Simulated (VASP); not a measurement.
# Mo (Fm-3m) in VASP: notebook, part 2 of 2

VASP 6.6.1.

**3. Electric field gradients, PBE (volume scaled by 1.06)**

Contents of INCAR:

```
PREC = Accurate
ENCUT = 520
EDIFF = 1E-8
ISMEAR = -1
SIGMA = 0.05
LREAL = F
LASPH = T
NELM = 80
ALGO = Normal
ISIF = 2
LWAVE = F
LCHARG = F
GGA = PE
LEFG = T
NBANDS = 13
```

Contents of KPOINTS:

```
regular mesh
0
Gamma
  18 18 18
```

Contents of POSCAR:

```
Mo
1.0
    0.0000000000      2.0402944976      2.0402944976
    2.0402944976      0.0000000000      2.0402944976
    2.0402944976      2.0402944976      0.0000000000
Mo
1
Direct
    0.0000000000      0.0000000000      0.0000000000
```

Potentials or basis: VASP PAW PBE potentials, release 64 (Mo_sv).

Launch:

```
$ cat potpaw_PBE.64/Mo_sv/POTCAR > POTCAR
$ mpirun -np 1 vasp_std > vasp.out
```

OUTCAR:

```text
PREC = Accurate
   ENCUT = 520
   EDIFF = 1E-8
   ISMEAR = -1
   LREAL = F
   LASPH = T
   NELM = 80
   ISIF = 2
   GGA = PE

 ion  position               nearest neighbor table
   1  0.000  0.000  0.000-

  LATTYP: Found a face centered cubic cell.
 ALAT       =     4.0805889952

  Lattice vectors:

 A1 = (   0.0000000000,   2.0402944976,   2.0402944976)
 A2 = (   2.0402944976,   0.0000000000,   2.0402944976)
 A3 = (   2.0402944976,   2.0402944976,   0.0000000000)

Analysis of symmetry for initial positions (statically):
=====================================================================
 Subroutine PRICEL returns:
 Original cell was already a primitive cell.

 Routine SETGRP: Setting up the symmetry group for a
 face centered cubic supercell.

 Subroutine GETGRP returns: Found 48 space group operations
[... 564 lines left out ...]
  external PRESSURE =    -120.0031686 kB  Pullay stress =       0.0000000 kB

 VOLUME and BASIS-vectors are now :
 -----------------------------------------------------------------------------
  energy-cutoff  :      520.00
  volume of cell :       16.99
      direct lattice vectors                 reciprocal lattice vectors
     0.000000000  2.040294498  2.040294498    -0.245062662  0.245062662  0.245062662
     2.040294498  0.000000000  2.040294498     0.245062662 -0.245062662  0.245062662
     2.040294498  2.040294498  0.000000000     0.245062662  0.245062662 -0.245062662

 POSITION                                       TOTAL-FORCE (eV/Angst)
 -----------------------------------------------------------------------------------
      0.00000      0.00000      0.00000         0.000000      0.000000      0.000000
 -----------------------------------------------------------------------------------
    total drift:                               -0.000000     -0.000000     -0.000000

  FREE ENERGIE OF THE ION-ELECTRON SYSTEM (eV)
  ---------------------------------------------------
  free  energy   TOTEN  =       -10.4821946229 eV

  energy  without entropy=      -10.4708960515  energy(sigma->0) =      -10.47654534

 Electric field gradients (V/A^2)
---------------------------------------------------------------------
 ion       V_xx      V_yy      V_zz      V_xy      V_xz      V_yz
---------------------------------------------------------------------
   1      -0.000    -0.000    -0.000    -0.000    -0.000    -0.000
---------------------------------------------------------------------

 Electric field gradients after diagonalization (V/A^2)
 (convention: |V_zz| > |V_xx| > |V_yy|)
----------------------------------------------------------------------
 ion       V_xx      V_yy      V_zz     asymmetry (V_yy - V_xx)/ V_zz
----------------------------------------------------------------------
   1       0.000     0.000    -0.000       0.000
----------------------------------------------------------------------

           NMR quadrupolar parameters

 Cq : quadrupolar parameter    Cq=e*Q*V_zz/h
 eta: asymmetry parameters     (V_yy - V_xx)/ V_zz
 Q  : nuclear electric quadrupole moment in mb (millibarn)
----------------------------------------------------------------------
 ion       Cq(MHz)       eta       Q (mb)
----------------------------------------------------------------------
   1      -0.000       0.000       1.000
----------------------------------------------------------------------
```

It took 1.9 min on 1 thread of AMD EPYC 7R13, shared host; peak memory 0.14 GiB.

What came out:

- Free energy: -10.4822 eV
- Pressure: -12.0 GPa
- Band gap on the k mesh: zero (band 7 reaches 14.58 eV, above the bottom of band 8 at 10.28 eV)

Levels at points of the mesh, in eV from the Fermi level:
```csv
k point,band 3,band 4,band 5,band 6,band 7,band 8,band 9,band 10,band 11,band 12
"(0.00, 0.00, 0.00)",-34.20,-34.20,-6.54,-0.63,-0.63,-0.63,1.83,1.83,13.06,18.04
"(0.50, 0.00, 0.00)",-34.34,-34.34,-4.32,-0.79,-0.79,1.37,3.71,3.71,10.27,12.72
"(0.50, 0.50, 0.00)",-34.58,-34.58,-4.57,-3.93,3.67,3.70,4.24,4.24,12.01,12.01
```

Caveat: without QUAD_EFG the Cq values of the log hold for a quadrupole moment of 1 mb, not for the nuclei.

**4. Electric field gradients, PBE (volume scaled by 1.06)**

Contents of INCAR:

```
SYSTEM = Mo
PREC = Accurate ; ENCUT = 520
EDIFF = 1E-8 ; ISMEAR = -1
SIGMA = 0.05 ; LREAL = .FALSE.
LASPH = .TRUE. ; NELM = 100
ALGO = Normal ; ISIF = 2
LWAVE = .FALSE. ; LCHARG = .FALSE.
GGA = PE ; LEFG = .TRUE.
NBANDS = 13
```

Contents of KPOINTS:

```
Automatic mesh
0
G
  18 18 18
  0 0 0
```

POSCAR is that of step 3.

Potentials or basis: VASP PAW PBE potentials, release 64 (Mo_sv).

Launch:

```
$ cat potpaw_PBE.64/Mo_sv/POTCAR > POTCAR
$ mpirun -np 1 vasp_std > vasp.out
```

OUTCAR:

```text
SYSTEM = Mo
   PREC = Accurate
   ENCUT = 520
   EDIFF = 1E-8
   ISMEAR = -1
   LREAL = .FALSE.
   LASPH = .TRUE.
   NELM = 100
   ISIF = 2
   GGA = PE

 ion  position               nearest neighbor table
   1  0.000  0.000  0.000-

  LATTYP: Found a face centered cubic cell.
 ALAT       =     4.0805889952

  Lattice vectors:

 A1 = (   0.0000000000,   2.0402944976,   2.0402944976)
 A2 = (   2.0402944976,   0.0000000000,   2.0402944976)
 A3 = (   2.0402944976,   2.0402944976,   0.0000000000)

Analysis of symmetry for initial positions (statically):
=====================================================================
 Subroutine PRICEL returns:
 Original cell was already a primitive cell.

 Routine SETGRP: Setting up the symmetry group for a
 face centered cubic supercell.

[... 565 lines left out ...]
  external PRESSURE =    -120.0031686 kB  Pullay stress =       0.0000000 kB

 VOLUME and BASIS-vectors are now :
 -----------------------------------------------------------------------------
  energy-cutoff  :      520.00
  volume of cell :       16.99
      direct lattice vectors                 reciprocal lattice vectors
     0.000000000  2.040294498  2.040294498    -0.245062662  0.245062662  0.245062662
     2.040294498  0.000000000  2.040294498     0.245062662 -0.245062662  0.245062662
     2.040294498  2.040294498  0.000000000     0.245062662  0.245062662 -0.245062662

 POSITION                                       TOTAL-FORCE (eV/Angst)
 -----------------------------------------------------------------------------------
      0.00000      0.00000      0.00000         0.000000      0.000000      0.000000
 -----------------------------------------------------------------------------------
    total drift:                               -0.000000     -0.000000     -0.000000

  FREE ENERGIE OF THE ION-ELECTRON SYSTEM (eV)
  ---------------------------------------------------
  free  energy   TOTEN  =       -10.4821946229 eV

  energy  without entropy=      -10.4708960515  energy(sigma->0) =      -10.47654534

 Electric field gradients (V/A^2)
---------------------------------------------------------------------
 ion       V_xx      V_yy      V_zz      V_xy      V_xz      V_yz
---------------------------------------------------------------------
   1      -0.000    -0.000    -0.000    -0.000    -0.000    -0.000
---------------------------------------------------------------------

 Electric field gradients after diagonalization (V/A^2)
 (convention: |V_zz| > |V_xx| > |V_yy|)
----------------------------------------------------------------------
 ion       V_xx      V_yy      V_zz     asymmetry (V_yy - V_xx)/ V_zz
----------------------------------------------------------------------
   1       0.000     0.000    -0.000       0.000
----------------------------------------------------------------------

           NMR quadrupolar parameters

 Cq : quadrupolar parameter    Cq=e*Q*V_zz/h
 eta: asymmetry parameters     (V_yy - V_xx)/ V_zz
 Q  : nuclear electric quadrupole moment in mb (millibarn)
----------------------------------------------------------------------
 ion       Cq(MHz)       eta       Q (mb)
----------------------------------------------------------------------
   1      -0.000       0.000       1.000
----------------------------------------------------------------------
```

stdout:

```text
POSCAR found type information on POSCAR Mo
 POSCAR found :  1 types and       1 ions
 scaLAPACK will be used
 LDA part: xc-table for (Slater+PW92), standard interpolation
 POSCAR, INCAR and KPOINTS ok, starting setup
 FFT: planning ... GRIDC
 FFT: planning ... GRID_SOFT
 FFT: planning ... GRID
 WAVECAR not read
 entering main loop
ion   1
```

It took 1.9 min on 1 thread of AMD EPYC 7R13, shared host; peak memory 0.14 GiB.

Results:

* Free energy: -10.4822 eV
* Pressure: -12.0 GPa
* Band gap on the k mesh: zero (band 7 reaches 14.58 eV, above the bottom of band 8 at 10.28 eV)

Caveat: without QUAD_EFG the Cq values of the log hold for a quadrupole moment of 1 mb, not for the nuclei.
